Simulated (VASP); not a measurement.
# LiMn (Fm-3m) in VASP: single point with PBE

Aim: the single point of LiMn with PBE.

Program: VASP 6.6.1. These are calculated values, not measurements. Logs are shortened: lines on timing, memory, paths and dates and some standing lists are left out, and cuts for length are marked.

### Step 1. The cell of the first run

Symmetry: Fm-3m, No. 225, cubic system. Conventional cell: a = 4.141 Å, b = 4.141 Å, c = 4.141 Å, α = 90.00°, β = 90.00°, γ = 90.00°. Within 2.7 Å of Li (site symmetry m-3m) lie 6 Mn at 2.07 Å. Mn (site symmetry m-3m) has 6 Li at 2.07 Å within 2.7 Å.

### Step 2. Single point, PBE

Input file POSCAR:

```
LiMn
1.0
    0.0000000000      2.0704880000      2.0704880000
    2.0704880000      0.0000000000      2.0704880000
    2.0704880000      2.0704880000      0.0000000000
Li Mn
1 1
Direct
    0.0000000000      0.0000000000      0.0000000000
    0.5000000000      0.5000000000      0.5000000000
```

Input file INCAR.step1:

```
  PREC = Accurate
  ENCUT = 650
  EDIFF = 1E-6
  ISMEAR = 1
  SIGMA = 0.0742
  LREAL = False
  LASPH = True
  NELM = 120
  ALGO = Normal
  ISIF = 2
  LWAVE = False
  LCHARG = True
  LMAXMIX = 4
  GGA = PE
  NBANDS = 15
  GGA_COMPAT = False
  NEDOS = 2001
  LORBIT = 11
```

Input file KPOINTS.step1:

```
Automatic mesh
0
Gamma
  14 14 14
```

Input file INCAR.step2:

```
  PREC = Accurate
  ENCUT = 650
  EDIFF = 1E-6
  ISMEAR = -5
  SIGMA = 0.0742
  LREAL = False
  LASPH = True
  NELM = 120
  ALGO = Normal
  ISIF = 2
  LWAVE = False
  LCHARG = False
  LMAXMIX = 4
  GGA = PE
  LORBIT = 11
  NEDOS = 1001
  ICHARG = 11
  GGA_COMPAT = False
```

Input file KPOINTS.step2:

```
Automatic mesh
0
Gamma
  21 21 21
```

Potentials or basis: VASP PAW PBE potentials, release 64 (Li_sv, Mn_pv).

Started as:

```bash
cat potpaw_PBE.64/Li_sv/POTCAR potpaw_PBE.64/Mn_pv/POTCAR > POTCAR
cp INCAR.step1 INCAR
cp KPOINTS.step1 KPOINTS
mpirun -np 1 vasp_std > vasp.out
cp INCAR.step2 INCAR
cp KPOINTS.step2 KPOINTS
mpirun -np 1 vasp_std > vasp.out
```

OUTCAR:

```text
PREC = Accurate
   ENCUT = 650
   EDIFF = 1E-6
   ISMEAR = -5
   LREAL = False
   LASPH = True
   NELM = 120
   ISIF = 2
   GGA = PE
   LORBIT = 11
   ICHARG = 11

 ion  position               nearest neighbor table
   1  0.000  0.000  0.000-   2 2.07   2 2.07   2 2.07   2 2.07   2 2.07   2 2.07
   2  0.500  0.500  0.500-   1 2.07   1 2.07   1 2.07   1 2.07   1 2.07   1 2.07

  LATTYP: Found a face centered cubic cell.
 ALAT       =     4.1409760000

  Lattice vectors:

 A1 = (   0.0000000000,   2.0704880000,   2.0704880000)
 A2 = (   2.0704880000,   0.0000000000,   2.0704880000)
 A3 = (   2.0704880000,   2.0704880000,   0.0000000000)

Analysis of symmetry for initial positions (statically):
=====================================================================
 Subroutine PRICEL returns:
 Original cell was already a primitive cell.

 Routine SETGRP: Setting up the symmetry group for a
 face centered cubic supercell.

 Subroutine GETGRP returns: Found 48 space group operations
 (whereof 48 operations were pure point group operations)
 out of a pool of 48 trial point group operations.

The static configuration has the point symmetry O_h .

Analysis of symmetry for dynamics (positions and initial velocities):
=====================================================================
 Subroutine PRICEL returns:
 Original cell was already a primitive cell.

 Routine SETGRP: Setting up the symmetry group for a
 face centered cubic supercell.

 Subroutine GETGRP returns: Found 48 space group operations
 (whereof 48 operations were pure point group operations)
 out of a pool of 48 trial point group operations.

The dynamic configuration has the point symmetry O_h .

 Subroutine INISYM returns: Found 48 space group operations
 (whereof 48 operations are pure point group operations),
 and found     1 'primitive' translations

----------------------------------------------------------------------------------------

                                     Primitive cell

  volume of cell :      17.7520

  direct lattice vectors                    reciprocal lattice vectors
     0.000000000  2.070488000  2.070488000    -0.241488963  0.241488963  0.241488963
     2.070488000  0.000000000  2.070488000     0.241488963 -0.241488963  0.241488963
     2.070488000  2.070488000  0.000000000     0.241488963  0.241488963 -0.241488963

  length of vectors
[... 99 lines left out ...]
   ISMEAR =    -5;   SIGMA  =   0.07  broadening in eV -4-tet -1-fermi 0-gaus
   EFERMI_NEDOS =   21; number of points for ismear=-14 and -15
   IALGO  =     38    algorithm
   IMIX   =      4    mixing-type and parameters
     AMIX     =   0.40;   BMIX     =  1.00
     AMIX_MAG =   1.60;   BMIX_MAG =  1.00
  volume/ion in A,a.u.               =       8.88        59.90
  Fermi-wavevector in a.u.,A,eV,Ry     =   1.581365  2.988346 34.024295  2.500715
  Thomas-Fermi vector in A             =   2.681452
   LORBIT       =     11    0 simple, 1 ext, 2 COOP (PROOUT), +10 PAW based schemes
   GGA     = PE    functional components
   LHFCALC =     F    Hartree Fock is set to
   AEXX    =    0.0000 exact exchange contribution
   IVDW    =     0    specifies the selected vdW correction
   LEPSILON=     F    determine dielectric tensor
   LRPA    =     F    only Hartree local field effects (RPA)
 non-spin polarized calculation
 Fermi weights with tetrahedron method with Bloechl corrections
  energy-cutoff  :      650.00
  volume of cell :       17.75
 maximum number of plane-waves:       684

 number of electron      16.0000016 magnetization

 Free energy of the ion-electron system (eV)
  ---------------------------------------------------
  ext. energy  EPLUGINS =         0.00000000
  ---------------------------------------------------
  free energy    TOTEN  =        -7.60671946 eV

  energy without entropy =       -7.60671946  energy(sigma->0) =       -7.60671946

 E-fermi :   7.9165     XC(G=0): -12.5067

 val. band max:        7.9469818315   @ k =  -0.4762   0.0952   0.0000
 cond. band min:       7.8962759896   @ k =   0.1905   0.0000   0.0000
 fundamental gap:     -0.0507058419
 Fermi energy:         7.9164916410

 k-point     1 :       0.0000    0.0000    0.0000
  band No.  band energies     occupation
      1     -39.4961      2.00000
      2     -39.4961      2.00000
      3     -39.4961      2.00000
      4     -36.7229      2.00000
      5       2.0299      2.00000
      6       7.1646      2.00000
      7       7.1646      2.00000
      8       7.1646      2.00000
      9       7.9475     -0.21614
     10       7.9475      0.00000
     11      21.2062      0.00000
     12      21.2062      0.00000
[... 331 lines left out ...]
 k-point    24 :      -0.3810    0.0476    0.0000
  band No.  band energies     occupation
      1     -39.7253      2.00000
      2     -39.5186      2.00000
      3     -39.5143      2.00000
      4     -36.5700      2.00000
      5       3.6028      2.00000
      6       6.6930      2.00000
      7       6.7129      2.00000
      8       7.6989      1.99118
      9       8.5341      0.00000
     10       8.7907      0.00000
     11      12.9937      0.00000
     12      21.5504      0.00000

 [... further k-points ...]

------------------------ aborting loop because EDIFF is reached ----------------------------------------

  FORCE on cell =-STRESS in cart. coord.  units (eV):
  Direction    XX          YY          ZZ          XY          YZ          ZX
  --------------------------------------------------------------------------------------
  -------------------------------------------------------------------------------------
  Total        3.4248010      3.4248010      3.4248010      0.0000000     -0.0000000      0.0000000
  in kB      309.0991231    309.0991231    309.0991231      0.0000000     -0.0000000      0.0000000
  external PRESSURE =     309.0991231 kB  Pullay stress =       0.0000000 kB

 VOLUME and BASIS-vectors are now :
 -----------------------------------------------------------------------------
  energy-cutoff  :      650.00
  volume of cell :       17.75
      direct lattice vectors                 reciprocal lattice vectors
     0.000000000  2.070488000  2.070488000    -0.241488963  0.241488963  0.241488963
     2.070488000  0.000000000  2.070488000     0.241488963 -0.241488963  0.241488963
     2.070488000  2.070488000  0.000000000     0.241488963  0.241488963 -0.241488963

 POSITION                                       TOTAL-FORCE (eV/Angst)
 -----------------------------------------------------------------------------------
      0.00000      0.00000      0.00000        -0.000000     -0.000000     -0.000000
      2.07049      2.07049      2.07049         0.000000      0.000000      0.000000
 -----------------------------------------------------------------------------------
    total drift:                                0.000000      0.000000      0.000000

  FREE ENERGIE OF THE ION-ELECTRON SYSTEM (eV)
  ---------------------------------------------------
  free  energy   TOTEN  =        -7.6067194639 eV

  energy  without entropy=       -7.6067194639  energy(sigma->0) =       -7.60671946

 total charge

# of ion       s       p       d       tot
------------------------------------------
    1        2.119   0.299   0.000   2.418
    2        0.367   6.257   5.238  11.862
--------------------------------------------------
tot          2.486   6.556   5.238  14.280
```

OUTCAR.step1:

```text
PREC = Accurate
   ENCUT = 650
   EDIFF = 1E-6
   ISMEAR = 1
   LREAL = False
   LASPH = True
[... 657 lines left out ...]
    total drift:                               -0.000000     -0.000000      0.000000

  FREE ENERGIE OF THE ION-ELECTRON SYSTEM (eV)
  ---------------------------------------------------
  free  energy   TOTEN  =        -7.6077088259 eV

  energy  without entropy=       -7.6082517495  energy(sigma->0) =       -7.60788980

 total charge

# of ion       s       p       d       tot
------------------------------------------
    1        2.118   0.299   0.000   2.417
    2        0.367   6.256   5.243  11.865
--------------------------------------------------
tot          2.485   6.555   5.243  14.283
```

Wall time 49 s (1 thread of Intel Xeon (Emerald Rapids), shared host); peak memory 0.21 GiB.

Results:

* Valence electrons inside the program's atomic spheres: Li 2.42; Mn 11.86

Caveat: the run has no spin polarisation. Spin polarisation is off, so any magnetic state and its effect on volume and gap are missing.
